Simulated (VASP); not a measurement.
# HCl in VASP: notebook

Runs on HCl. Level: PBEsol. Tasks: single point.

Program: VASP 6.6.1. These are calculated values, not measurements. Logs are shortened: lines on timing, memory, paths and dates and some standing lists are left out, and cuts for length are marked.

### 1 The cell of the first run

It takes space group I4/mmm (No. 139, tetragonal). The conventional cell has a = 3.871 Å, b = 3.871 Å, c = 5.694 Å, α = 90.00°, β = 90.00°, γ = 90.00°. H (site symmetry 4/mmm) has 6 Cl at 2.74 to 2.85 Å within 3.6 Å. Cl (site symmetry 4/mmm) has 6 H at 2.74 to 2.85 Å within 3.6 Å.

### 2 Single point, PBEsol (strain +0.000 along x and y, +0.040 along z)

INCAR reads:

```
PREC     = Accurate       # precision mode
ENCUT    = 500            # plane-wave cutoff, eV
EDIFF    = 1E-6           # SCF threshold, eV
ISMEAR   = 0              # smearing method
SIGMA    = 0.15           # smearing width, eV
LREAL    = F              # projectors in reciprocal space
LASPH    = T              # aspherical terms in the spheres
NELM     = 120            # most SCF steps
ALGO     = Normal         # electronic algorithm
ISIF     = 2              # what is computed and relaxed
LWAVE    = F              # write WAVECAR
LCHARG   = F              # write CHGCAR
GGA      = PS             # functional
NBANDS   = 11             # bands
GGA_COMPAT= F
```

KPOINTS reads:

```
regular mesh
0
Gamma
  16 16 16
```

POSCAR reads:

```
HCl
1.0
    0.0000000000      2.7375000000      2.8470000000
    2.7375000000      0.0000000000      2.8470000000
    2.7375000000      2.7375000000      0.0000000000
H Cl
1 1
Direct
    0.0000000000      0.0000000000      0.0000000000
    0.5000000000      0.5000000000      0.5000000000
```

Potentials or basis: VASP PAW PBE potentials, release 64 (H, Cl).

Started as:

```sh
$ cat potpaw_PBE.64/H/POTCAR potpaw_PBE.64/Cl/POTCAR > POTCAR
$ mpirun -np 1 vasp_std > vasp.out
```

OUTCAR:

```text
PREC = Accurate
   ENCUT = 500
   EDIFF = 1E-6
   ISMEAR = 0
   LREAL = F
   LASPH = T
   NELM = 120
   ISIF = 2
   GGA = PS

 ion  position               nearest neighbor table
   1  0.000  0.000  0.000-
   2  0.500  0.500  0.500-

  LATTYP: Found a body centered tetragonal cell.
 ALAT       =     3.8714096270
 C/A-ratio  =     1.4707821049

  Lattice vectors:

 A1 = (  -2.7375000000,   0.0000000000,   2.8470000000)
 A2 = (   2.7375000000,   0.0000000000,   2.8470000000)
 A3 = (   0.0000000000,   2.7375000000,  -2.8470000000)

Analysis of symmetry for initial positions (statically):
=====================================================================
 Subroutine PRICEL returns:
 Original cell was already a primitive cell.

 Routine SETGRP: Setting up the symmetry group for a
 body centered tetragonal supercell.

 Subroutine GETGRP returns: Found 16 space group operations
 (whereof 16 operations were pure point group operations)
 out of a pool of 16 trial point group operations.

The static configuration has the point symmetry D_4h.

Analysis of symmetry for dynamics (positions and initial velocities):
=====================================================================
 Subroutine PRICEL returns:
 Original cell was already a primitive cell.

 Routine SETGRP: Setting up the symmetry group for a
 body centered tetragonal supercell.

 Subroutine GETGRP returns: Found 16 space group operations
 (whereof 16 operations were pure point group operations)
 out of a pool of 16 trial point group operations.

The dynamic configuration has the point symmetry D_4h.

 Subroutine INISYM returns: Found 16 space group operations
 (whereof 16 operations are pure point group operations),
 and found     1 'primitive' translations

----------------------------------------------------------------------------------------

                                     Primitive cell

  volume of cell :      42.6703

  direct lattice vectors                    reciprocal lattice vectors
     0.000000000  2.737500000  2.847000000    -0.182648402  0.182648402  0.175623463
     2.737500000  0.000000000  2.847000000     0.182648402 -0.182648402  0.175623463
     2.737500000  2.737500000  0.000000000     0.182648402  0.182648402 -0.175623463

  length of vectors
     3.949596847  3.949596847  3.871409627     0.312353131  0.312353131  0.312353131

  position of ions in fractional coordinates (direct lattice)
     0.000000000  0.000000000  0.000000000
     0.500000000  0.500000000  0.500000000

  ion indices of the primitive-cell ions
   primitive index   ion index
                 1           1
                 2           2

[... 76 lines left out ...]
   NFREE  =      0    steps in history (QN), initial steepest desc. (CG)
   ISIF   =      2    stress and relaxation
   ISYM   =      2    0-nonsym 1-usesym 2-fastsym
   POTIM  = 0.5000    time-step for ionic-motion
   TEBEG  =    0.0;   TEEND  =   0.0 temperature during run
   PSTRESS=    0.0 pullay stress
   NELECT =       8.0000    total number of electrons
   NUPDOWN=      -1.0000    fix difference up-down
   EMIN   =  10.00;   EMAX   =-10.00  energy-range for DOS
   EFERMI =   0.00;   METHOD = LEGACY
   ISMEAR =     0;   SIGMA  =   0.15  broadening in eV -4-tet -1-fermi 0-gaus
   EFERMI_NEDOS =   21; number of points for ismear=-14 and -15
   IALGO  =     38    algorithm
   IMIX   =      4    mixing-type and parameters
     AMIX     =   0.40;   BMIX     =  1.00
     AMIX_MAG =   1.60;   BMIX_MAG =  1.00
  volume/ion in A,a.u.               =      21.34       143.98
  Fermi-wavevector in a.u.,A,eV,Ry     =   0.936978  1.770632 11.944943  0.877929
  Thomas-Fermi vector in A             =   2.064043
   LORBIT       =      0    0 simple, 1 ext, 2 COOP (PROOUT), +10 PAW based schemes
   GGA     = PS    functional components
   LHFCALC =     F    Hartree Fock is set to
   AEXX    =    0.0000 exact exchange contribution
   IVDW    =     0    specifies the selected vdW correction
   LEPSILON=     F    determine dielectric tensor
   LRPA    =     F    only Hartree local field effects (RPA)
 non-spin polarized calculation
 Gauss-broadening in eV      SIGMA  =   0.15
  energy-cutoff  :      500.00
  volume of cell :       42.67
 maximum number of plane-waves:      1098
 NGX is ok and might be reduce to    30

 number of electron       8.0000000 magnetization

 Free energy of the ion-electron system (eV)
  ---------------------------------------------------
  ext. energy  EPLUGINS =         0.00000000
  ---------------------------------------------------
  free energy    TOTEN  =        -2.92359140 eV

  energy without entropy =       -2.92076734  energy(sigma->0) =       -2.92217937

 E-fermi :  -2.3853     XC(G=0):  -7.6528

 val. band max:       -2.3924732596   @ k =   0.4375   0.0000   0.4375
 cond. band min:      -2.3635487439   @ k =   0.5000  -0.0000   0.4375
 fundamental gap:      0.0289245156
 Fermi energy:        -2.3853323333

 k-point     1 :       0.0000    0.0000    0.0000
  band No.  band energies     occupation
      1     -15.4608      2.00000
      2      -2.6478      1.98668
      3      -2.5627      1.90550
      4      -2.5627      1.90550
      5      -2.4989      1.71554
      6       8.6126      0.00000
      7       9.8490      0.00000
      8      10.1415      0.00000
      9      10.1415      0.00000
     10      12.1659      0.00000
     11      12.5896      0.00000
[... 309 lines left out ...]
 k-point    24 :      -0.0625    0.0625    0.0000
  band No.  band energies     occupation
      1     -15.4281      2.00000
      2      -3.4423      2.00000
      3      -2.5617      1.90356
      4      -2.5459      1.86995
      5      -1.7925      0.00000
      6       8.3718      0.00000
      7       9.5582      0.00000
      8       9.9880      0.00000
      9      10.2757      0.00000
     10      11.4561      0.00000
     11      11.8660      0.00000

 [... further k-points ...]
[... 5 lines left out ...]
  --------------------------------------------------------------------------------------
  -------------------------------------------------------------------------------------
  Total       -2.9208575     -2.9208575     -2.1949082      0.0000000     -0.0000000     -0.0000000
  in kB     -109.6718675   -109.6718675    -82.4140447      0.0000000     -0.0000000     -0.0000000
  external PRESSURE =    -100.5859266 kB  Pullay stress =       0.0000000 kB

 VOLUME and BASIS-vectors are now :
 -----------------------------------------------------------------------------
  energy-cutoff  :      500.00
  volume of cell :       42.67
      direct lattice vectors                 reciprocal lattice vectors
     0.000000000  2.737500000  2.847000000    -0.182648402  0.182648402  0.175623463
     2.737500000  0.000000000  2.847000000     0.182648402 -0.182648402  0.175623463
     2.737500000  2.737500000  0.000000000     0.182648402  0.182648402 -0.175623463

 POSITION                                       TOTAL-FORCE (eV/Angst)
 -----------------------------------------------------------------------------------
      0.00000      0.00000      0.00000         0.000000      0.000000      0.000000
      2.73750      2.73750      2.84700        -0.000000     -0.000000     -0.000000
 -----------------------------------------------------------------------------------
    total drift:                                0.000000     -0.000000      0.000000

  FREE ENERGIE OF THE ION-ELECTRON SYSTEM (eV)
  ---------------------------------------------------
  free  energy   TOTEN  =        -2.9235914045 eV

  energy  without entropy=       -2.9207673377  energy(sigma->0) =       -2.92217937
```

OSZICAR:

```text
N       E                     dE             d eps       ncg     rms          rms(c)
DAV:   1     0.291424631142E+02    0.29142E+02   -0.30218E+03  7686   0.542E+02
DAV:   2    -0.127505476629E+01   -0.30418E+02   -0.29077E+02  9247   0.101E+02
DAV:   3    -0.338628502337E+01   -0.21112E+01   -0.21064E+01  9501   0.293E+01
DAV:   4    -0.340130708629E+01   -0.15022E-01   -0.15020E-01  9305   0.294E+00
DAV:   5    -0.340146284195E+01   -0.15576E-03   -0.15575E-03  9830   0.287E-01    0.372E+00
DAV:   6    -0.295341222779E+01    0.44805E+00   -0.29319E+00  8729   0.346E+00    0.141E+00
DAV:   7    -0.293099670426E+01    0.22416E-01   -0.83527E-02  8521   0.115E+00    0.776E-01
DAV:   8    -0.292391091473E+01    0.70858E-02   -0.38683E-02  8527   0.823E-01    0.370E-01
DAV:   9    -0.292438466308E+01   -0.47375E-03   -0.86187E-04  9739   0.143E-01    0.451E-01
DAV:  10    -0.292365819990E+01    0.72646E-03   -0.23426E-03  8616   0.952E-02    0.154E-01
DAV:  11    -0.292358193726E+01    0.76263E-04   -0.58223E-04  9206   0.560E-02    0.218E-02
DAV:  12    -0.292359007433E+01   -0.81371E-05   -0.61717E-06  8971   0.150E-02    0.668E-03
DAV:  13    -0.292359122056E+01   -0.11462E-05   -0.79304E-07  8260   0.547E-03    0.201E-03
DAV:  14    -0.292359140448E+01   -0.18392E-06   -0.50260E-07  4379   0.247E-03
   1 F= -.29235914E+01 E0= -.29221794E+01  d E =-.282407E-02
```

stdout:

```text
POSCAR found type information on POSCAR H Cl
 POSCAR found :  2 types and       2 ions
 scaLAPACK will be used
 -----------------------------------------------------------------------------
|                                                                             |
|                                                                             |
|     You enforced a specific xc type in the INCAR file but a different       |
|     I HOPE YOU KNOW WHAT YOU ARE DOING!                                     |
|                                                                             |
 -----------------------------------------------------------------------------

 LDA part: xc-table for (Slater+PW92), standard interpolation
 POSCAR, INCAR and KPOINTS ok, starting setup
 FFT: planning ... GRIDC
 FFT: planning ... GRID_SOFT
 FFT: planning ... GRID
 WAVECAR not read
 entering main loop
```

It took 3.9 min on 1 thread of Intel Xeon 8481C, shared host; peak memory 0.27 GiB.

What came out:

| Property | Result |
| --- | --- |
| Free energy | -2.9236 eV |
| Pressure | -10.1 GPa |
| Band gap on the k mesh | zero (bands 4 and 5 overlap by 0.07 eV) |

Caveat: the cell differs from its parent crystal (strain +0.000 along x and y, +0.040 along z); the cell stands under tension; the nearest neighbours stand farther apart than a usual bond; semilocal functionals underestimate gaps, and a narrow one can read as zero; the PAW data sets were made with another functional, which shifts forces and pressure a little.

### 3 Single point, PBEsol (strain -0.040 along x and y, -0.040 along z)

INCAR reads:

```
SYSTEM = HCl
PREC = Accurate ; ENCUT = 500
EDIFF = 1E-6 ; ISMEAR = 0
SIGMA = 0.15 ; LREAL = .False.
LASPH = .True. ; NELM = 120
ALGO = Normal ; ISIF = 2
LWAVE = .False. ; LCHARG = .False.
GGA = PS ; NBANDS = 11
GGA_COMPAT = .False.
```

KPOINTS reads:

```
regular mesh
0
Gamma
  16 16 16
  0 0 0
```

POSCAR reads:

```
HCl
1.0
    0.0000000000      2.6280000000      2.6280000000
    2.6280000000      0.0000000000      2.6280000000
    2.6280000000      2.6280000000      0.0000000000
H Cl
1 1
Direct
    0.0000000000      0.0000000000      0.0000000000
    0.5000000000      0.5000000000      0.5000000000
```

Potentials or basis: VASP PAW PBE potentials, release 64 (H, Cl).

Started as:

```sh
$ cat potpaw_PBE.64/H/POTCAR potpaw_PBE.64/Cl/POTCAR > POTCAR
$ mpirun -np 1 vasp_std > vasp.out
```

OUTCAR:

```text
SYSTEM = HCl
   PREC = Accurate
   ENCUT = 500
   EDIFF = 1E-6
   ISMEAR = 0
   LREAL = .False.
   LASPH = .True.
   NELM = 120
   ISIF = 2
   GGA = PS

 ion  position               nearest neighbor table
   1  0.000  0.000  0.000-
   2  0.500  0.500  0.500-

  LATTYP: Found a face centered cubic cell.
 ALAT       =     5.2560000000

  Lattice vectors:

 A1 = (   0.0000000000,   2.6280000000,   2.6280000000)
[... 519 lines left out ...]

 [... further k-points ...]

------------------------ aborting loop because EDIFF is reached ----------------------------------------

  FORCE on cell =-STRESS in cart. coord.  units (eV):
  Direction    XX          YY          ZZ          XY          YZ          ZX
  --------------------------------------------------------------------------------------
  -------------------------------------------------------------------------------------
  Total       -2.5200120     -2.5200120     -2.5200120      0.0000000      0.0000000      0.0000000
  in kB     -111.2262024   -111.2262024   -111.2262024      0.0000000      0.0000000      0.0000000
  external PRESSURE =    -111.2262024 kB  Pullay stress =       0.0000000 kB

 VOLUME and BASIS-vectors are now :
 -----------------------------------------------------------------------------
  energy-cutoff  :      500.00
  volume of cell :       36.30
      direct lattice vectors                 reciprocal lattice vectors
     0.000000000  2.628000000  2.628000000    -0.190258752  0.190258752  0.190258752
     2.628000000  0.000000000  2.628000000     0.190258752 -0.190258752  0.190258752
     2.628000000  2.628000000  0.000000000     0.190258752  0.190258752 -0.190258752

 POSITION                                       TOTAL-FORCE (eV/Angst)
 -----------------------------------------------------------------------------------
      0.00000      0.00000      0.00000        -0.000000      0.000000      0.000000
      2.62800      2.62800      2.62800         0.000000     -0.000000     -0.000000
 -----------------------------------------------------------------------------------
    total drift:                                0.000000      0.000000      0.000000

  FREE ENERGIE OF THE ION-ELECTRON SYSTEM (eV)
  ---------------------------------------------------
  free  energy   TOTEN  =        -3.3341006593 eV

  energy  without entropy=       -3.3307177190  energy(sigma->0) =       -3.33240919
```

OSZICAR:

```text
N       E                     dE             d eps       ncg     rms          rms(c)
DAV:   1     0.284334480900E+02    0.28433E+02   -0.31168E+03  3190   0.554E+02
DAV:   2    -0.189924994377E+01   -0.30333E+02   -0.28744E+02  3830   0.102E+02
DAV:   3    -0.369598900474E+01   -0.17967E+01   -0.17938E+01  3961   0.278E+01
DAV:   4    -0.370774394802E+01   -0.11755E-01   -0.11754E-01  3772   0.265E+00
DAV:   5    -0.370785895049E+01   -0.11500E-03   -0.11500E-03  4022   0.254E-01    0.360E+00
DAV:   6    -0.335396138897E+01    0.35390E+00   -0.18639E+00  3566   0.304E+00    0.159E+00
DAV:   7    -0.333895870087E+01    0.15003E-01   -0.19865E-02  3628   0.814E-01    0.847E-01
DAV:   8    -0.333403223896E+01    0.49265E-02   -0.16319E-02  3376   0.670E-01    0.305E-01
DAV:   9    -0.333404846541E+01   -0.16226E-04   -0.20626E-04  4089   0.952E-02    0.402E-01
DAV:  10    -0.333409445009E+01   -0.45985E-04   -0.18920E-04  3589   0.841E-02    0.608E-02
DAV:  11    -0.333409894660E+01   -0.44965E-05   -0.69307E-06  3862   0.170E-02    0.140E-02
DAV:  12    -0.333410035437E+01   -0.14078E-05   -0.65145E-07  3313   0.580E-03    0.605E-03
DAV:  13    -0.333410065928E+01   -0.30491E-06   -0.33571E-07  1757   0.350E-03
   1 F= -.33341007E+01 E0= -.33324092E+01  d E =-.338294E-02
```

stdout:

```text
POSCAR found type information on POSCAR H Cl
 POSCAR found :  2 types and       2 ions
 scaLAPACK will be used
 -----------------------------------------------------------------------------
|                                                                             |
|                                                                             |
|     You enforced a specific xc type in the INCAR file but a different       |
|     I HOPE YOU KNOW WHAT YOU ARE DOING!                                     |
|                                                                             |
 -----------------------------------------------------------------------------

 LDA part: xc-table for (Slater+PW92), standard interpolation
 POSCAR, INCAR and KPOINTS ok, starting setup
 FFT: planning ... GRIDC
 FFT: planning ... GRID_SOFT
 FFT: planning ... GRID
 WAVECAR not read
 entering main loop
```

Wall time 38 s (1 thread of Intel Xeon 8481C, shared host); peak memory 0.18 GiB.

What came out:

- Free energy: -3.3341 eV
- Pressure: -11.1 GPa
- Band gap on the k mesh: zero (bands 4 and 5 overlap by 0.21 eV)

Caveat: the cell differs from its parent crystal (strain -0.040 along x and y, -0.040 along z); the cell stands under tension; the nearest neighbours stand farther apart than a usual bond; semilocal functionals underestimate gaps, and a narrow one can read as zero; the PAW data sets were made with another functional, which shifts forces and pressure a little.

### 4 Single point, PBEsol (strain +0.040 along x and y, +0.040 along z)

INCAR reads:

```
SYSTEM = HCl
PREC = Accurate
ENCUT = 500
EDIFF = 1E-6
ISMEAR = 0
SIGMA = 0.15
LREAL = .False.
LASPH = .True.
NELM = 120
ALGO = Normal
ISIF = 2
LWAVE = .False.
LCHARG = .True.
GGA = PS
LELF = .True.
LVHAR = .True.
NBANDS = 11
GGA_COMPAT = .False.
```

KPOINTS reads:

```
Automatic mesh
0
Gamma
  16 16 16
  0 0 0
```

POSCAR reads:

```
HCl
1.0
    0.0000000000      2.8470000000      2.8470000000
    2.8470000000      0.0000000000      2.8470000000
    2.8470000000      2.8470000000      0.0000000000
H Cl
1 1
Direct
    0.0000000000      0.0000000000      0.0000000000
    0.5000000000      0.5000000000      0.5000000000
```

Started as:

```sh
$ cat potpaw_PBE.64/H/POTCAR potpaw_PBE.64/Cl/POTCAR > POTCAR
$ mpirun -np 1 vasp_std > vasp.out
```

It took 73 s on 1 thread of Intel Xeon 8481C, shared host; peak memory 0.21 GiB.

Results (log left out):

- Free energy: -2.7050 eV
- Pressure: -9.3 GPa
- Band gap on the k mesh: zero (filled and empty bands touch)

Levels at points of the mesh, in eV from the Fermi level:
```tsv
k point	band 1	band 2	band 3	band 4	band 5	band 6	band 7	band 8
(0.00, 0.00, 0.00)	-12.91	-0.30	-0.17	-0.17	-0.17	10.56	12.34	12.34
(0.50, 0.00, 0.00)	-12.65	-2.64	-0.31	-0.31	1.89	7.74	10.96	10.96
(0.50, 0.50, 0.00)	-12.58	-1.55	-0.67	-0.67	-0.15	9.44	11.25	14.04
```

Caveat: the cell differs from its parent crystal (strain +0.040 along x and y, +0.040 along z); the cell stands under tension; the nearest neighbours stand farther apart than a usual bond; semilocal functionals underestimate gaps, and a narrow one can read as zero; the PAW data sets were made with another functional, which shifts forces and pressure a little.

### 5 Overview

| cell | gap on the mesh (eV) | pressure (GPa) |
| --- | --- | --- |
| a = 3.950, b = 3.950, c = 3.871 Å, angles 60.7, 60.7, 58.7°, 2 atoms | none | -10.1 |
| a = 3.717 Å, angles 60.0°, 2 atoms | none | -11.1 |
| a = 4.026 Å, angles 60.0°, 2 atoms | none | -9.3 |

Alike in all rows: task single point; level PBEsol; potentials or basis VASP PAW PBE potentials, release 64 (H, Cl); no spin polarisation; k mesh 16 × 16 × 16; cutoff (eV) 500; smearing gaussian 0.15 eV.

Caveats: the cell stands under tension; the nearest neighbours stand farther apart than a usual bond; semilocal functionals underestimate gaps, and a narrow one can read as zero; the PAW data sets were made with another functional, which shifts forces and pressure a little.

Absolute energies hang on the potentials; compare differences alone.

The gap in the log of VASP goes by the Fermi energy; the results here count the filled bands.